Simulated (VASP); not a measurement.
# SiC (P1) in VASP: notebook, part 2 of 2

VASP 6.6.1.

### 3 Single point, PBE

Input file INCAR:

```
SYSTEM = SiC
ALGO = Normal
EDIFF = 1E-7
ENCUT = 520
GGA = PE
ISIF = 2
ISMEAR = -1
LASPH = .TRUE.
LCHARG = .FALSE.
LREAL = Auto
LWAVE = .FALSE.
NBANDS = 66
NELM = 80
PREC = Accurate
SIGMA = 0.039
```

Input file KPOINTS:

```
k-points
0
G
  4 4 2
  0 0 0
```

Input file POSCAR:

```
SiC
1.0
    5.2402457320      0.0000000000      0.0000000000
    0.0000000000      5.2402457320      0.0000000000
    0.0000000000      0.0000000000      7.8603685980
Si C
12 12
Direct
    0.0474168603      0.0948360106     -0.0077024378
   -0.0498545323     -0.0305999009      0.3604061266
   -0.0276120639     -0.0437492842      0.6378487138
    0.1269209564      0.5668344868      0.0357621906
    0.0126828022      0.4037503408      0.3543816000
    0.0180854114      0.5173810807      0.6786917094
    0.4526163698     -0.0475513960      0.0224035295
    0.4335409285      0.0290866131      0.2946358013
    0.4910746808     -0.0320935331      0.6517243989
    0.6187713641      0.5089610557     -0.0133652765
    0.5163958216      0.5422394569      0.3545782828
    0.5580339453      0.4523774497      0.7180340120
    0.2061105634      0.2300831033      0.2199071174
    0.2996088505      0.4743514192      0.5095792837
    0.2788584877      0.2596210311      0.8675561349
    0.3750156196      0.6770976365      0.1534186323
    0.2641872291      0.9236124120      0.4964071279
   -0.0664232209      0.7651038148      0.8941891099
    0.7711733775      0.1564852188      0.1109127376
    0.7052743686      0.2528362347      0.2549715036
    0.7764309554      0.2175134637      0.6662511986
    0.8519984040      0.6685589148      0.2190295504
    0.7207953965      0.6994588016      0.5705219729
    0.3538221478      0.7653663979      0.8328936383
```

Potentials or basis: VASP PAW PBE potentials, release 64 (Si, C).

Run with:

```sh
> cat potpaw_PBE.64/Si/POTCAR potpaw_PBE.64/C/POTCAR > POTCAR
> mpirun -np 1 vasp_std > vasp.out
```

OUTCAR:

```text
SYSTEM = SiC
   EDIFF = 1E-7
   ENCUT = 520
   GGA = PE
   ISIF = 2
   ISMEAR = -1
   LASPH = .TRUE.
   LREAL = Auto
   NELM = 80
   PREC = Accurate

 ion  position               nearest neighbor table
   1  0.047  0.095  0.992-  19 1.75  15 1.78  18 1.98  13 2.10   7 2.26   4 2.53   4 2.82   3 2.91
                             2 3.01  10 3.12   8 3.14
   2  0.950  0.969  0.360-  17 1.98  22 2.00  20 2.13   3 2.19  13 2.21   5 2.30  19 2.38  23 2.48
                             8 2.60   8 2.77   5 2.98   1 3.01
   3  0.972  0.956  0.638-  21 1.73  17 1.90  23 1.96   2 2.19  18 2.26   6 2.33   9 2.53   9 2.72
                             1 2.91   6 2.97
   4  0.127  0.567  0.036-  16 1.70  18 1.83  22 2.11  15 2.23  24 2.24  13 2.32   1 2.53  10 2.62
                             7 2.65  10 2.71   5 2.71   1 2.82   6 2.88
   5  0.013  0.404  0.354-  13 1.72  22 1.94  20 1.96  14 1.97   2 2.30   6 2.62  11 2.70   4 2.71
                            11 2.74   2 2.98   8 2.99
   6  0.018  0.517  0.679-  14 2.00  23 2.02  21 2.02  18 2.18   3 2.33  15 2.43  12 2.45  24 2.50
                             5 2.62  12 2.87   4 2.88   3 2.97
   7  0.453  0.952  0.022-  16 1.82  24 1.86  19 2.10   8 2.18  15 2.21   1 2.26  13 2.49  10 2.50
                             4 2.65   9 2.92  10 3.06
   8  0.434  0.029  0.295-  13 1.70  20 1.87  17 1.90  16 2.17   7 2.18  19 2.38   2 2.60  11 2.63
                            11 2.76   2 2.77   9 2.84   5 2.99   1 3.14
   9  0.491  0.968  0.652-  17 1.72  24 1.92  23 1.96  21 1.99   3 2.53  15 2.54  12 2.62   3 2.72
                            12 2.77   8 2.84   7 2.92
  10  0.619  0.509  0.987-  16 2.03  12 2.16  19 2.24  18 2.25  24 2.28  22 2.35  15 2.40   7 2.50
                            20 2.54   4 2.62   4 2.71  11 2.95   7 3.06   1 3.12
  11  0.516  0.542  0.355-  14 1.70  16 1.88  20 1.97  22 2.16  23 2.17  13 2.54   8 2.63   5 2.70
                             5 2.74   8 2.76  12 2.90  10 2.95
  12  0.558  0.452  0.718-  21 1.73  23 1.94  14 2.13  15 2.13  10 2.16  24 2.16   6 2.45   9 2.62
                             9 2.77   6 2.87  11 2.90
  13  0.206  0.230  0.220-   8 1.70   5 1.72   1 2.10   2 2.21   4 2.32   7 2.49  11 2.54
  14  0.300  0.474  0.510-  11 1.70   5 1.97   6 2.00  12 2.13
  15  0.279  0.260  0.868-   1 1.78  12 2.13   7 2.21   4 2.23  10 2.40   6 2.43   9 2.54
  16  0.375  0.677  0.153-   4 1.70   7 1.82  11 1.88  10 2.03   8 2.17
  17  0.264  0.924  0.496-   9 1.72   3 1.90   8 1.90   2 1.98
  18  0.934  0.765  0.894-   4 1.83   1 1.98   6 2.18  10 2.25   3 2.26
  19  0.771  0.156  0.111-  20 1.29   1 1.75   7 2.10  10 2.24   8 2.38   2 2.38
[... 216 lines left out ...]
 NGX is ok and might be reduce to    40

 number of electron      96.0000002 magnetization

 Free energy of the ion-electron system (eV)
  ---------------------------------------------------
  ext. energy  EPLUGINS =         0.00000000
  ---------------------------------------------------
  free energy    TOTEN  =      -142.15826108 eV

  energy without entropy =     -142.12063237  energy(sigma->0) =     -142.13944673

 E-fermi :  11.5539     XC(G=0): -12.2216

 val. band max:       11.5240341138   @ k =   0.2500   0.2500   0.5000
 cond. band min:      11.5847251336   @ k =   0.0000   0.2500   0.5000
 fundamental gap:      0.0606910198
 Fermi energy:        11.5538919767

 k-point     1 :       0.0000    0.0000    0.0000
  band No.  band energies     occupation
      1      -7.5225      2.00000
      2      -5.7615      2.00000
      3      -4.7929      2.00000
      4      -3.9939      2.00000
      5      -2.7183      2.00000
      6      -2.3733      2.00000
[... 1249 lines left out ...]
     59      14.7465      0.00000
     60      15.0160      0.00000
 [bands above 60 left out]

------------------------ aborting loop because EDIFF is reached ----------------------------------------

  FORCE on cell =-STRESS in cart. coord.  units (eV):
  Direction    XX          YY          ZZ          XY          YZ          ZX
  --------------------------------------------------------------------------------------
  -------------------------------------------------------------------------------------
  Total       42.6672107     38.8549482     51.1637941     -6.6410293     -4.6735839      1.4238114
  in kB      316.7076963    288.4102550    379.7756428    -49.2946469    -34.6908077     10.5685849
  external PRESSURE =     328.2978647 kB  Pullay stress =       0.0000000 kB

 VOLUME and BASIS-vectors are now :
 -----------------------------------------------------------------------------
  energy-cutoff  :      520.00
  volume of cell :      215.85
      direct lattice vectors                 reciprocal lattice vectors
     5.240245732  0.000000000  0.000000000     0.190830746  0.000000000  0.000000000
     0.000000000  5.240245732  0.000000000     0.000000000  0.190830746  0.000000000
     0.000000000  0.000000000  7.860368598     0.000000000  0.000000000  0.127220497

 POSITION                                       TOTAL-FORCE (eV/Angst)
 -----------------------------------------------------------------------------------
      0.24848      0.49696      7.79982        -0.776526     -1.161897     -0.139394
      4.97900      5.07989      2.83293        -0.371120     -2.002237     -3.829507
      5.09555      5.01099      5.01373         0.584822     -1.052109      2.651832
      0.66510      2.97035      0.28110        -3.023207     -1.283339     -1.045070
      0.06646      2.11575      2.78557        -0.930831      3.127737      1.147770
      0.09477      2.71120      5.33477         1.198600     -1.287338      0.646153
[... 16 lines left out ...]
      3.77715      3.66534      4.48451         1.393455      0.256489     -0.854427
      1.85411      4.01071      6.54685         2.202947     -0.178176     -0.941438
 -----------------------------------------------------------------------------------
    total drift:                                0.009886     -0.008616      0.005077

  FREE ENERGIE OF THE ION-ELECTRON SYSTEM (eV)
  ---------------------------------------------------
  free  energy   TOTEN  =      -142.1582610809 eV

  energy  without entropy=     -142.1206323748  energy(sigma->0) =     -142.13944673
```

stdout:

```text
POSCAR found type information on POSCAR SiC
 POSCAR found :  2 types and      24 ions
 scaLAPACK will be used
 LDA part: xc-table for (Slater+PW92), standard interpolation
 POSCAR, INCAR and KPOINTS ok, starting setup
 FFT: planning ... GRIDC
 FFT: planning ... GRID_SOFT
 FFT: planning ... GRID
 WAVECAR not read
 entering main loop
```

Wall time 12 min (1 thread of Intel Xeon 8259CL, shared host); peak memory 0.38 GiB.

What came out:

```
Free energy            : -142.1583 eV
Pressure               : 32.8 GPa
Largest force          : 8.715 eV/Å
Band gap on the k mesh : zero (bands 48 and 49 overlap by 0.79 eV)
```

Forces on the atoms (eV/Å):
```
Si  -0.777 -1.162 -0.139
Si  -0.371 -2.002 -3.830
Si   0.585 -1.052  2.652
Si  -3.023 -1.283 -1.045
Si  -0.931  3.128  1.148
Si   1.199 -1.287  0.646
Si   2.282  1.137 -4.688
Si   0.675 -1.398  4.319
Si   1.299 -0.581  2.716
Si   0.837  1.305  2.130
Si   3.971  1.462 -2.211
Si  -4.695  1.500 -1.667
C   -1.466 -2.253 -3.465
C   -3.714 -1.396  3.211
C    0.096  1.942 -1.110
C    3.390  0.562  2.554
C   -1.449  0.423 -1.304
C    0.236  0.276 -1.483
C   -3.634 -0.826 -7.484
C   -1.159  0.976  8.582
C    0.692 -0.587  0.121
C    2.361  1.037  2.142
C    1.393  0.256 -0.854
C    2.203 -0.178 -0.941
```

Stress tensor (GPa, compression positive):
```
31.67 -4.93  1.06
-4.93 28.84 -3.47
 1.06 -3.47 37.98
```

Levels at points of the mesh, in eV from the Fermi level:
| k point | band 45 | band 46 | band 47 | band 48 | band 49 | band 50 | band 51 | band 52 |
| --- | --- | --- | --- | --- | --- | --- | --- | --- |
| (0.00, 0.00, 0.00) | -0.97 | -0.43 | 0.07 | 0.43 | 0.60 | 0.83 | 1.24 | 1.39 |
| (0.50, 0.00, 0.00) | -1.11 | -0.83 | -0.65 | -0.22 | 0.20 | 0.40 | 0.91 | 1.14 |
| (0.00, 0.50, 0.00) | -1.33 | -0.98 | -0.03 | 0.05 | 0.23 | 0.53 | 0.66 | 1.03 |
| (0.50, 0.50, 0.00) | -1.78 | -1.23 | -0.56 | -0.28 | 0.16 | 0.37 | 1.12 | 1.25 |
| (0.00, 0.00, 0.50) | -0.97 | -0.65 | -0.07 | 0.41 | 0.49 | 0.88 | 1.19 | 1.29 |
| (0.50, 0.00, 0.50) | -1.40 | -1.18 | -0.41 | -0.35 | 0.36 | 0.54 | 0.88 | 1.03 |
| (0.00, 0.50, 0.50) | -1.23 | -0.75 | -0.38 | 0.07 | 0.34 | 0.45 | 0.88 | 1.28 |
| (0.50, 0.50, 0.50) | -1.94 | -1.55 | -1.23 | -0.97 | -0.36 | 0.11 | 0.45 | 0.52 |

Caveat: the k points lie up to 0.40 Å⁻¹ apart, too coarse for converged energies and pressures of a metal; the structure was generated, so it needn't be the stable form of SiC; semilocal functionals underestimate gaps, and a narrow one can read as zero; forces of over 1 eV/Å act on the atoms, so gaps and moduli don't describe the material at rest.

### 4 Single point, PBE

Input file INCAR:

```
SYSTEM = SiC
PREC = Accurate
ENCUT = 520
EDIFF = 1E-7
ISMEAR = -1
SIGMA = 0.039
LREAL = Auto
LASPH = .TRUE.
NELM = 80
ALGO = Normal
ISIF = 2
LWAVE = .FALSE.
LCHARG = .FALSE.
GGA = PE
NBANDS = 66
```

Input file KPOINTS:

```
regular mesh
0
G
  4 4 2
  0 0 0
```

Input file POSCAR:

```
SiC
1.0
    5.2402457320      0.0000000000      0.0000000000
    0.0000000000      5.2402457320      0.0000000000
    0.0000000000      0.0000000000      7.8603685980
Si C
12 12
Direct
    0.0320021252      0.1164489284     -0.0358076083
   -0.0965927985     -0.0518947038      0.3054891091
    0.0020186076     -0.0821623683      0.6879739713
    0.1661862906      0.6224089798      0.0717218274
    0.0459745616      0.3609884148      0.3726142055
    0.0141756711      0.5107052487      0.7127038548
    0.4788884202     -0.0867071934     -0.0501342902
    0.3750787846      0.0114040454      0.3120097957
    0.5282313352     -0.0607040235      0.6721220429
    0.7318345734      0.5292064803      0.0486310528
    0.6277972767      0.5845161003      0.3760443245
    0.4553122357      0.4407262785      0.7169971649
    0.1502935244      0.1936353850      0.1911695338
    0.2386664794      0.5359729569      0.5116064151
    0.2139065718      0.1688023893      0.7979964199
    0.4678950426      0.7500400174      0.1554776961
    0.1671696414      1.0058801189      0.4913503676
   -0.1587486623      0.7799250663      0.8868888161
    0.6549719566      0.2445165867     -0.0137599145
    0.6584653042      0.1578076759      0.3288900473
    0.7267932068      0.2686251890      0.6413086024
    0.9391384015      0.6033816278      0.2327053722
    0.7582690208      0.8067266720      0.5406724821
    0.3392806542      0.7303541085      0.7905676334
```

Run with:

```sh
> cat potpaw_PBE.64/Si/POTCAR potpaw_PBE.64/C/POTCAR > POTCAR
> mpirun -np 1 vasp_std > vasp.out
```

It took 15 min on 1 thread of Intel Xeon 8259CL, shared host; peak memory 0.38 GiB.

The run converged. Its results:

```
Free energy            : -144.2610 eV
Pressure               : 36.0 GPa
Largest force          : 7.869 eV/Å
Band gap on the k mesh : zero (bands 48 and 49 overlap by 0.68 eV)
```

Forces in eV/Å, atoms in the order of the input:
```
Si  -4.479  0.830  6.416
Si   3.294 -0.838  1.270
Si   1.583  3.361 -1.805
Si   1.714 -1.740 -1.290
Si   0.203 -1.397  1.984
Si  -1.501 -3.818 -0.673
Si   2.988  4.948  3.431
Si  -1.306 -0.422 -0.761
Si  -0.707  4.108 -3.783
Si  -0.567  4.021  1.226
Si  -1.954 -2.963  0.811
Si  -0.197 -3.549 -1.313
C   -0.174 -2.235 -3.523
C    2.097 -0.615  0.995
C    2.377  3.100 -3.148
C   -0.814 -2.009  1.266
C    0.946 -0.208 -1.012
C    0.288  0.165  0.731
C    0.031 -5.547 -1.640
C    1.463  5.965  0.605
C    1.330  0.700  0.794
C   -3.102  3.539  0.874
C   -1.238 -3.752 -2.491
C   -2.274 -1.644  1.036
```

Stress tensor (GPa, compression positive):
```
38.17 -2.53 -7.61
-2.53 33.00  6.75
-7.61  6.75 36.70
```

Levels at points of the mesh, in eV from the Fermi level:
| k point | band 45 | band 46 | band 47 | band 48 | band 49 | band 50 | band 51 | band 52 |
| --- | --- | --- | --- | --- | --- | --- | --- | --- |
| (0.00, 0.00, 0.00) | -1.30 | -1.05 | -0.17 | 0.26 | 0.75 | 1.02 | 1.24 | 1.77 |
| (0.50, 0.00, 0.00) | -1.52 | -0.84 | -0.78 | 0.22 | 0.54 | 0.81 | 1.34 | 1.68 |
| (0.00, 0.50, 0.00) | -1.36 | -1.10 | -0.95 | -0.01 | 0.36 | 0.67 | 0.84 | 1.38 |
| (0.50, 0.50, 0.00) | -1.56 | -1.30 | -1.12 | -0.34 | 0.63 | 0.96 | 1.12 | 1.22 |
| (0.00, 0.00, 0.50) | -0.98 | -0.50 | -0.19 | -0.03 | 0.40 | 0.68 | 0.93 | 1.41 |
| (0.50, 0.00, 0.50) | -1.00 | -0.52 | -0.27 | -0.05 | 0.22 | 0.72 | 0.83 | 1.01 |
| (0.00, 0.50, 0.50) | -1.32 | -0.95 | -0.59 | -0.16 | 0.16 | 0.27 | 0.56 | 0.97 |
| (0.50, 0.50, 0.50) | -1.47 | -1.34 | -0.88 | -0.55 | -0.42 | 0.16 | 0.52 | 0.68 |

Caveat: the k points lie up to 0.40 Å⁻¹ apart, too coarse for converged energies and pressures of a metal; the structure was generated, so it needn't be the stable form of SiC; semilocal functionals underestimate gaps, and a narrow one can read as zero; forces of over 1 eV/Å act on the atoms, so gaps and moduli don't describe the material at rest.

### 5 Overview

```csv
cell,gap on the mesh (eV),pressure (GPa),largest force (eV/Å)
"as given, atomic positions A",none,20.6,6.20
"as given, atomic positions B",none,32.8,8.72
"as given, atomic positions C",none,36.0,7.87
```

Alike in all rows: task single point; level PBE; potentials or basis VASP PAW PBE potentials, release 64 (Si, C); no spin polarisation; k mesh 4 × 4 × 2; cutoff (eV) 520; smearing fermi-dirac 0.039 eV.

Caveats: all runs use coarse meshes; the structure was generated, so it needn't be the stable form of SiC; semilocal functionals underestimate gaps, and a narrow one can read as zero; forces of over 1 eV/Å act on the atoms, so gaps and moduli don't describe the material at rest.

Absolute energies hang on the potentials; compare differences alone.

The gap in the log of VASP goes by the Fermi energy; the results here count the filled bands.